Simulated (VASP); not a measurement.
# Lu (Pm-3m) in VASP: notebook, part 2 of 2

VASP 6.6.1.

## 3. Relaxation of cell and atoms, PBE

This run uses another cell than the first one, of 33.37 Å³/atom.

Contents of INCAR:

```
SYSTEM = Lu
PREC = Accurate
ENCUT = 600
EDIFF = 1E-7
ISMEAR = -1
SIGMA = 0.03
LREAL = .FALSE.
LASPH = .TRUE.
NELM = 60
ALGO = Normal
ISIF = 3
LWAVE = .FALSE.
LCHARG = .FALSE.
GGA = PE
IBRION = 2
NSW = 100
EDIFFG = -0.005
```

Contents of KPOINTS:

```
regular mesh
0
G
  13 13 13
  0 0 0
```

Contents of POSCAR:

```
Lu
1.0
    3.2195088072      0.0000000000      0.0000000000
    0.0000000000      3.2195088072      0.0000000000
    0.0000000000      0.0000000000      3.2195088072
Lu
1
Direct
    0.0000000000      0.0000000000      0.0000000000
```

Potentials or basis: VASP PAW PBE potentials, release 64 (Lu).

Command:

```bash
> cat potpaw_PBE.64/Lu/POTCAR > POTCAR
> mpirun -np 1 vasp_std > vasp.out
```

OUTCAR:

```text
SYSTEM = Lu
   PREC = Accurate
   ENCUT = 600
   EDIFF = 1E-7
   ISMEAR = -1
   LREAL = .FALSE.
   LASPH = .TRUE.
   NELM = 60
   ISIF = 3
   GGA = PE
   IBRION = 2
   NSW = 100
   EDIFFG = -0.005

 ion  position               nearest neighbor table
   1  0.000  0.000  0.000-

  LATTYP: Found a simple cubic cell.
 ALAT       =     3.2195088072

  Lattice vectors:

 A1 = (   3.2195088072,   0.0000000000,   0.0000000000)
 A2 = (   0.0000000000,   3.2195088072,   0.0000000000)
 A3 = (   0.0000000000,   0.0000000000,   3.2195088072)

Analysis of symmetry for initial positions (statically):
=====================================================================
 Subroutine PRICEL returns:
 Original cell was already a primitive cell.

 Routine SETGRP: Setting up the symmetry group for a
 simple cubic supercell.

 Subroutine GETGRP returns: Found 48 space group operations
 (whereof 48 operations were pure point group operations)
 out of a pool of 48 trial point group operations.

The static configuration has the point symmetry O_h .

Analysis of symmetry for dynamics (positions and initial velocities):
=====================================================================
 Subroutine PRICEL returns:
 Original cell was already a primitive cell.

 Routine SETGRP: Setting up the symmetry group for a
 simple cubic supercell.

 Subroutine GETGRP returns: Found 48 space group operations
 (whereof 48 operations were pure point group operations)
 out of a pool of 48 trial point group operations.

The dynamic configuration has the point symmetry O_h .

[... 621 lines left out ...]

 VOLUME and BASIS-vectors are now :
 -----------------------------------------------------------------------------
  energy-cutoff  :      600.00
  volume of cell :       33.37
      direct lattice vectors                 reciprocal lattice vectors
     3.219508807  0.000000000  0.000000000     0.310606387  0.000000000  0.000000000
     0.000000000  3.219508807  0.000000000     0.000000000  0.310606387  0.000000000
     0.000000000  0.000000000  3.219508807     0.000000000  0.000000000  0.310606387

 POSITION                                       TOTAL-FORCE (eV/Angst)
 -----------------------------------------------------------------------------------
      0.00000      0.00000      0.00000         0.000000      0.000000      0.000000
 -----------------------------------------------------------------------------------
    total drift:                               -0.000000     -0.000000     -0.000000

  FREE ENERGIE OF THE ION-ELECTRON SYSTEM (eV)
  ---------------------------------------------------
  free  energy   TOTEN  =        -3.6681733347 eV

  energy  without entropy=       -3.6614541927  energy(sigma->0) =       -3.66481376

--------------------------------------- Ionic step        2  -------------------------------------------

 number of electron      25.0000008 magnetization

 Free energy of the ion-electron system (eV)
  ---------------------------------------------------
  ext. energy  EPLUGINS =         0.00000000
  ---------------------------------------------------
  free energy    TOTEN  =        -3.66855254 eV

  energy without entropy =       -3.66189035  energy(sigma->0) =       -3.66522145

 E-fermi :   1.7132     XC(G=0): -10.0256

 val. band max:        1.7042129243   @ k =   0.1538   0.0769   0.0000
 cond. band min:       1.7186743152   @ k =   0.3846   0.0000   0.0000
 fundamental gap:      0.0144613909
 Fermi energy:         1.7132308747

 k-point     1 :       0.0000    0.0000    0.0000
  band No.  band energies     occupation
      1     -55.0304      2.00000
      2     -25.4424      2.00000
      3     -25.4424      2.00000
      4     -25.4424      2.00000
      5      -3.9203      2.00000
      6      -3.7399      2.00000
[... 435 lines left out ...]
      5      -3.7776      2.00000
      6      -3.7644      2.00000
[... 8 lines left out ...]
     15       4.4249      0.00000
     16       5.5322      0.00000

 [... further k-points ...]
[... 5 lines left out ...]
  --------------------------------------------------------------------------------------
  -------------------------------------------------------------------------------------
  Total        0.0014645      0.0014645      0.0014645     -0.0000000     -0.0000000      0.0000000
  in kB        0.0709405      0.0709405      0.0709405     -0.0000000     -0.0000000      0.0000000
  external PRESSURE =       0.0709405 kB  Pullay stress =       0.0000000 kB

 VOLUME and BASIS-vectors are now :
 -----------------------------------------------------------------------------
  energy-cutoff  :      600.00
  volume of cell :       33.08
      direct lattice vectors                 reciprocal lattice vectors
     3.209976253 -0.000000000 -0.000000000     0.311528784  0.000000000  0.000000000
    -0.000000000  3.209976253  0.000000000     0.000000000  0.311528784  0.000000000
    -0.000000000 -0.000000000  3.209976253     0.000000000 -0.000000000  0.311528784

 POSITION                                       TOTAL-FORCE (eV/Angst)
 -----------------------------------------------------------------------------------
      0.00000      0.00000      0.00000         0.000000      0.000000      0.000000
 -----------------------------------------------------------------------------------
    total drift:                               -0.000000     -0.000000     -0.000000

  FREE ENERGIE OF THE ION-ELECTRON SYSTEM (eV)
  ---------------------------------------------------
  free  energy   TOTEN  =        -3.6685525402 eV

  energy  without entropy=       -3.6618903523  energy(sigma->0) =       -3.66522145

 reached required accuracy - stopping structural energy minimisation
```

OSZICAR:

```text
N       E                     dE             d eps       ncg     rms          rms(c)
DAV:   1     0.892578614343E+02    0.89258E+02   -0.11597E+04  3304   0.560E+03
DAV:   2     0.109587042616E+01   -0.88162E+02   -0.87094E+02  2960   0.364E+02
DAV:   3    -0.355817105533E+01   -0.46540E+01   -0.45904E+01  3272   0.717E+01
[... 16 lines left out ...]
DAV:   5    -0.366826970061E+01   -0.31156E-02   -0.57924E-03  4992   0.561E-01    0.781E-02
DAV:   6    -0.366849511841E+01   -0.22542E-03   -0.25445E-04  4104   0.152E-01    0.293E-02
DAV:   7    -0.366855231649E+01   -0.57198E-04   -0.14096E-04  5000   0.925E-02    0.267E-03
DAV:   8    -0.366855248791E+01   -0.17143E-06   -0.30691E-06  3096   0.127E-02    0.135E-03
DAV:   9    -0.366855254025E+01   -0.52331E-07   -0.19288E-07  3016   0.308E-03
   2 F= -.36685525E+01 E0= -.36652214E+01  d E =-.379205E-03
```

Wall time 1.7 min (1 thread of Intel Xeon Platinum 8375C at 2.90GHz (Ice Lake), shared host); peak memory 0.21 GiB.

Results:

| Quantity | Value |
| --- | --- |
| Free energy | -3.6686 eV |
| Relaxed volume | 33.08 Å³/atom |
| Relaxed cell | a = 3.210 Å, b = 3.210 Å, c = 3.210 Å, α = 90.00°, β = 90.00°, γ = 90.00° |
| Space group after relaxing (to 0.1 Å) | Pm-3m (No. 221) |
| Energy gained by relaxing | 0.4 meV/atom |
| Ionic steps | 2 |
| Pressure after relaxing | 0.0 GPa |
| Band gap on the k mesh | zero (an odd number of electrons rules out a gap without spin polarisation) |

The path:
```csv
step,energy change (eV),largest force (eV/Å),pressure (GPa),volume (Å³)
1,0.0000,0.0000,-0.29,33.37
2,-0.0004,0.0000,0.01,33.08
```

Final structure:
```
CELL_PARAMETERS angstrom
3.20998 0.00000 0.00000
0.00000 3.20998 0.00000
0.00000 0.00000 3.20998
ATOMIC_POSITIONS crystal
Lu 0.00000 0.00000 0.00000
```

Caveat: spin-orbit coupling is left out, which moves the levels of the heavy elements.

The gap in the log of VASP goes by the Fermi energy; the results here count the filled bands.